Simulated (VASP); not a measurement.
# MnO2 (R-3m) in VASP: settings compared

Aim: see how the results for MnO2 move with the level of theory and the settings. Levels: LDA, PBEsol. Tasks: single point.

All numbers are computed with VASP 6.6.1; they aren't measurements. Logs are shortened: lines on timing, memory, paths and dates and some standing lists are left out, and cuts for length are marked.

**1. The cell of the first run**

Symmetry: R-3m, No. 166, trigonal system. The conventional cell has a = 2.876 Å, b = 2.876 Å, c = 13.843 Å, α = 90.00°, β = 90.00°, γ = 120.00°. Mn (site symmetry -3m) has 6 O at 1.92 Å within 2.5 Å. Within 2.6 Å of O (site symmetry 3m) lie 3 Mn at 1.92 Å and 3 O at 2.53 Å.

**2. Single point, LDA, collinear spin, ferromagnetic start**

Input file INCAR:

```
  PREC = Accurate
  ENCUT = 700
  EDIFF = 1E-6
  ISMEAR = -1
  SIGMA = 0.05
  LREAL = F
  LASPH = T
  NELM = 200
  ALGO = Normal
  ISIF = 2
  LWAVE = F
  LCHARG = T
  ISPIN = 2
  MAGMOM = 4 0 0
  LORBIT = 11
  LMAXMIX = 4
  GGA = CA
  LELF = T
  LVHAR = T
  NBANDS = 24
  GGA_COMPAT = F
```

Input file KPOINTS:

```
regular mesh
0
Gamma
  11 11 11
```

Input file POSCAR:

```
MnO2
1.0
    1.4378949485      0.8301690355      4.6142895739
   -1.4378949485      0.8301690355      4.6142895739
    0.0000000000     -1.6603380711      4.6142895739
Mn O
1 2
Direct
    0.0000000000      0.0000000000      0.0000000000
    0.7356355100      0.7356355100      0.7356355100
    0.2643644900      0.2643644900      0.2643644900
```

Potentials or basis: VASP PAW LDA potentials, release 64 (Mn_sv, O).

On the command line:

```bash
> cat potpaw_LDA.64/Mn_sv/POTCAR potpaw_LDA.64/O/POTCAR > POTCAR
> mpirun -np 1 vasp_std > vasp.out
```

OUTCAR:

```text
PREC = Accurate
   ENCUT = 700
   EDIFF = 1E-6
   ISMEAR = -1
   LREAL = F
   LASPH = T
   NELM = 200
   ISIF = 2
   ISPIN = 2
   LORBIT = 11
   GGA = CA

 ion  position               nearest neighbor table
   1  0.000  0.000  0.000-   2 1.92   3 1.92   2 1.92   2 1.92   3 1.92   3 1.92
   2  0.736  0.736  0.736-   1 1.92   1 1.92   1 1.92
   3  0.264  0.264  0.264-   1 1.92   1 1.92   1 1.92

  LATTYP: Found a trigonal (rhomboedric) cell.
 ALAT       =     4.9039158621
 COS(alpha) =     0.8280515398

  Lattice vectors:

 A1 = (   1.4378949485,   0.8301690355,   4.6142895739)
 A2 = (  -1.4378949485,   0.8301690355,   4.6142895739)
 A3 = (   0.0000000000,  -1.6603380711,   4.6142895739)

Analysis of symmetry for initial positions (statically):
=====================================================================
 Subroutine PRICEL returns:
 Original cell was already a primitive cell.

 Routine SETGRP: Setting up the symmetry group for a
 trigonal (rhombohedral) supercell.

 Subroutine GETGRP returns: Found 12 space group operations
 (whereof 12 operations were pure point group operations)
 out of a pool of 12 trial point group operations.

The static configuration has the point symmetry D_3d.

Analysis of symmetry for dynamics (positions and initial velocities):
=====================================================================
 Subroutine PRICEL returns:
 Original cell was already a primitive cell.

 Routine SETGRP: Setting up the symmetry group for a
 trigonal (rhombohedral) supercell.

 Subroutine GETGRP returns: Found 12 space group operations
 (whereof 12 operations were pure point group operations)
 out of a pool of 12 trial point group operations.

The dynamic configuration has the point symmetry D_3d.

Analysis of structural, dynamic, and magnetic symmetry:
=====================================================================
 Subroutine PRICEL returns:
 Original cell was already a primitive cell.

 Routine SETGRP: Setting up the symmetry group for a
 trigonal (rhombohedral) supercell.

 Subroutine GETGRP returns: Found 12 space group operations
 (whereof 12 operations were pure point group operations)
 out of a pool of 12 trial point group operations.

The overall configuration has the point symmetry D_3d.

 Subroutine INISYM returns: Found 12 space group operations
 (whereof 12 operations are pure point group operations),
 and found     1 'primitive' translations

----------------------------------------------------------------------------------------

                                     Primitive cell

  volume of cell :      33.0484

  direct lattice vectors                    reciprocal lattice vectors
     1.437894949  0.830169035  4.614289574     0.347730549  0.200762326  0.072239362
    -1.437894949  0.830169035  4.614289574    -0.347730549  0.200762326  0.072239362
     0.000000000 -1.660338071  4.614289574     0.000000000 -0.401524652  0.072239362

  length of vectors
     4.903915862  4.903915862  4.903915862     0.407971288  0.407971288  0.407971288

  position of ions in fractional coordinates (direct lattice)
     0.000000000  0.000000000  0.000000000
     0.735635510  0.735635510  0.735635510
     0.264364490  0.264364490  0.264364490

  ion indices of the primitive-cell ions
   primitive index   ion index
                 1           1
                 2           2
                 3           3

----------------------------------------------------------------------------------------

 KPOINTS: regular mesh

Automatic generation of k-mesh.
 Grid dimensions read from file:
 generate k-points for:   11   11   11

 Generating k-lattice:

  Cartesian coordinates                     Fractional coordinates (reciprocal lattice)
     0.031611868  0.018251121  0.006567215     0.090909091  0.000000000  0.000000000
    -0.031611868  0.018251121  0.006567215     0.000000000  0.090909091  0.000000000
     0.000000000 -0.036502241  0.006567215     0.000000000  0.000000000  0.090909091

  Length of vectors
     0.037088299  0.037088299  0.037088299

  Shift w.r.t. Gamma in fractional coordinates (k-lattice)
     0.000000000  0.000000000  0.000000000

 Subroutine IBZKPT returns following result:
 ===========================================

 Found    146 irreducible k-points:

 Following reciprocal coordinates:
            Coordinates               Weight
  0.000000  0.000000  0.000000      1.000000
  0.090909  0.000000 -0.000000      6.000000
  0.181818 -0.000000  0.000000      6.000000
  0.272727  0.000000 -0.000000      6.000000
  0.363636  0.000000  0.000000      6.000000
  0.454545 -0.000000  0.000000      6.000000
[... 16 lines left out ...]
 -0.272727  0.181818  0.000000     12.000000
 -0.181818  0.181818  0.000000      6.000000
 [... further k-points ...]
   k-points           NKPTS =    146   k-points in BZ     NKDIM =    146   number of bands    NBANDS=     24
   number of dos      NEDOS =    301   number of ions     NIONS =      3
   total plane-waves  NPLWV =  74088
   dimension x,y,z NGX =    42 NGY =   42 NGZ =   42
   dimension x,y,z NGXF=    84 NGYF=   84 NGZF=   84
   ions per type =               1   2
   NGX,Y,Z   is equivalent  to a cutoff of  14.24, 14.24, 14.24 a.u.
   NGXF,Y,Z  is equivalent  to a cutoff of  28.48, 28.48, 28.48 a.u.
 SYSTEM =  unknown system
   PREC   = accura    normal or accurate (medium, high low for compatibility)
   ISTART =      0    job   : 0-new  1-cont  2-samecut
   ICHARG =      2    charge: 1-file 2-atom 10-const
   ISPIN  =      2    spin polarized calculation?
   LNONCOLLINEAR =      F non collinear calculations
   LSORBIT =      F    spin-orbit coupling
   LASPH  =      T    aspherical Exc in radial PAW
   ENCUT  =  700.0 eV  51.45 Ry    7.17 a.u.  10.58 10.58 10.58*2*pi/ulx,y,z
   NELM   =    200;   NELMIN=  2; NELMDL= -5     # of ELM steps
   EDIFF  = 0.1E-05   stopping-criterion for ELM
   LREAL  =      F    real-space projection
   EDIFFG = 0.1E-04   stopping-criterion for IOM
   NSW    =      0    number of steps for IOM
   IBRION =     -1    ionic relax: 0-MD 1-quasi-New 2-CG
   NFREE  =      0    steps in history (QN), initial steepest desc. (CG)
   ISIF   =      2    stress and relaxation
   ISYM   =      2    0-nonsym 1-usesym 2-fastsym
   POTIM  = 0.5000    time-step for ionic-motion
   TEBEG  =    0.0;   TEEND  =   0.0 temperature during run
   PSTRESS=    0.0 pullay stress
   NELECT =      27.0000    total number of electrons
   NUPDOWN=      -1.0000    fix difference up-down
   EMIN   =  10.00;   EMAX   =-10.00  energy-range for DOS
   EFERMI =   0.00;   METHOD = LEGACY
   ISMEAR =    -1;   SIGMA  =   0.05  broadening in eV -4-tet -1-fermi 0-gaus
   EFERMI_NEDOS =   21; number of points for ismear=-14 and -15
   IALGO  =     38    algorithm
   IMIX   =      4    mixing-type and parameters
     AMIX     =   0.40;   BMIX     =  1.00
     AMIX_MAG =   1.60;   BMIX_MAG =  1.00
  volume/ion in A,a.u.               =      11.02        74.34
  Fermi-wavevector in a.u.,A,eV,Ry     =   1.530428  2.892089 31.867688  2.342209
  Thomas-Fermi vector in A             =   2.637912
   LORBIT       =     11    0 simple, 1 ext, 2 COOP (PROOUT), +10 PAW based schemes
   GGA     = CA    functional components
   LHFCALC =     F    Hartree Fock is set to
   AEXX    =    0.0000 exact exchange contribution
   IVDW    =     0    specifies the selected vdW correction
   LEPSILON=     F    determine dielectric tensor
   LRPA    =     F    only Hartree local field effects (RPA)
 spin polarized calculation
  energy-cutoff  :      700.00
  volume of cell :       33.05
 maximum number of plane-waves:      1412
   NGX = 21   NGY = 21   NGZ = 21

 number of electron      27.0000004 magnetization       2.9994338

 Free energy of the ion-electron system (eV)
  ---------------------------------------------------
  ext. energy  EPLUGINS =         0.00000000
  ---------------------------------------------------
  free energy    TOTEN  =       -26.23992668 eV

  energy without entropy =      -26.23972356  energy(sigma->0) =      -26.23982512

 E-fermi :   4.2376     XC(G=0): -11.3993

 val. band max:        4.0040724176   @ k =  -0.4545   0.4545   0.4545
 cond. band min:       4.4371446397   @ k =   0.0000   0.0000   0.0000
 fundamental gap:      0.4330722221
 Fermi energy:         4.2376294752

 spin component 1

 k-point     1 :       0.0000    0.0000    0.0000
  band No.  band energies     occupation
      1     -76.6688      1.00000
      2     -45.8102      1.00000
      3     -45.8102      1.00000
      4     -45.7813      1.00000
      5     -15.4099      1.00000
      6     -13.0703      1.00000
[... 16 lines left out ...]
     23      25.2272      0.00000
     24      26.3635      0.00000
[... 598 lines left out ...]
      2     -45.9114      1.00000
      3     -45.8460      1.00000
      4     -45.7629      1.00000
      5     -14.3723      1.00000
      6     -13.3692      1.00000
[... 16 lines left out ...]
     23      23.0006      0.00000
     24      24.1079      0.00000

 [... further k-points ...]

 spin component 2

 k-point     1 :       0.0000    0.0000    0.0000
  band No.  band energies     occupation
      1     -73.7251      1.00000
      2     -43.0037      1.00000
      3     -43.0037      1.00000
      4     -42.8428      1.00000
      5     -15.2112      1.00000
      6     -12.9160      1.00000
[... 16 lines left out ...]
     23      25.5689      0.00000
     24      27.0976      0.00000
[... 598 lines left out ...]
      2     -43.1230      1.00000
      3     -43.0453      1.00000
      4     -42.8197      1.00000
      5     -14.1826      1.00000
      6     -13.1917      1.00000
[... 16 lines left out ...]
     23      23.4194      0.00000
     24      24.5836      0.00000

 [... further k-points ...]

------------------------ aborting loop because EDIFF is reached ----------------------------------------

  FORCE on cell =-STRESS in cart. coord.  units (eV):
  Direction    XX          YY          ZZ          XY          YZ          ZX
  --------------------------------------------------------------------------------------
  -------------------------------------------------------------------------------------
  Total       -2.8801232     -2.8801232     -1.8819262      0.0000000      0.0000000      0.0000000
  in kB     -139.6277888   -139.6277888    -91.2353989      0.0000000      0.0000000      0.0000000
  external PRESSURE =    -123.4969922 kB  Pullay stress =       0.0000000 kB

 VOLUME and BASIS-vectors are now :
 -----------------------------------------------------------------------------
  energy-cutoff  :      700.00
  volume of cell :       33.05
      direct lattice vectors                 reciprocal lattice vectors
     1.437894949  0.830169035  4.614289574     0.347730549  0.200762326  0.072239362
    -1.437894949  0.830169035  4.614289574    -0.347730549  0.200762326  0.072239362
     0.000000000 -1.660338071  4.614289574     0.000000000 -0.401524652  0.072239362

 POSITION                                       TOTAL-FORCE (eV/Angst)
 -----------------------------------------------------------------------------------
      0.00000      0.00000      0.00000        -0.000000      0.000000     -0.000000
      0.00000     -0.00000     10.18331         0.000000      0.000000     -0.797686
      0.00000     -0.00000      3.65956         0.000000     -0.000000      0.797686
 -----------------------------------------------------------------------------------
    total drift:                               -0.000000     -0.000000      0.000000

  FREE ENERGIE OF THE ION-ELECTRON SYSTEM (eV)
  ---------------------------------------------------
  free  energy   TOTEN  =       -26.2399266832 eV

  energy  without entropy=      -26.2397235608  energy(sigma->0) =      -26.23982512

 total charge

# of ion       s       p       d       tot
------------------------------------------
    1        2.203   6.106   4.473  12.782
    2        1.566   3.386   0.000   4.952
    3        1.566   3.386   0.000   4.952
--------------------------------------------------
tot          5.335  12.878   4.473  22.685

 magnetization (x)

# of ion       s       p       d       tot
------------------------------------------
    1        0.021   0.016   2.655   2.692
    2        0.004   0.048   0.000   0.052
    3        0.004   0.048   0.000   0.052
--------------------------------------------------
tot          0.029   0.111   2.655   2.795
```

It took 19 min on 1 thread of AMD EPYC 7R13 (Zen 3), shared host; peak memory 0.37 GiB.

Results:

```
Free energy                                           : -26.2399 eV
Pressure                                              : -12.3 GPa
Largest force                                         : 0.798 eV/Å
Band gap on the k mesh                                : 0.43 eV (least direct gap 0.48 eV)
Net moment                                            : 3.00 μB per cell
Site moments                                          : Mn +2.69; O +0.05 μB
Valence electrons inside the program's atomic spheres : Mn 12.78; O 4.95
```

Forces in eV/Å, atoms in the order of the input:
```
Mn   0.000  0.000  0.000
O    0.000  0.000 -0.798
O    0.000  0.000  0.798
```

Levels at points of the mesh, in eV from the valence-band top:
Spin up:
```csv
k point,band 12,band 13,band 14,band 15,band 16,band 17,band 18,band 19
"(0.00, 0.00, 0.00)",-1.57,-1.57,-1.29,-0.28,2.65,2.65,6.71,9.91
```
Spin down:
```csv
k point,band 9,band 10,band 11,band 12,band 13,band 14,band 15,band 16
"(0.00, 0.00, 0.00)",-5.10,-1.44,-1.44,-1.11,0.43,0.43,2.08,4.02
```

Caveat: the cell stands under tension; a cell with one magnetic atom can't hold antiferromagnetic order, which such compounds often take.

[end of part 1 of 2]
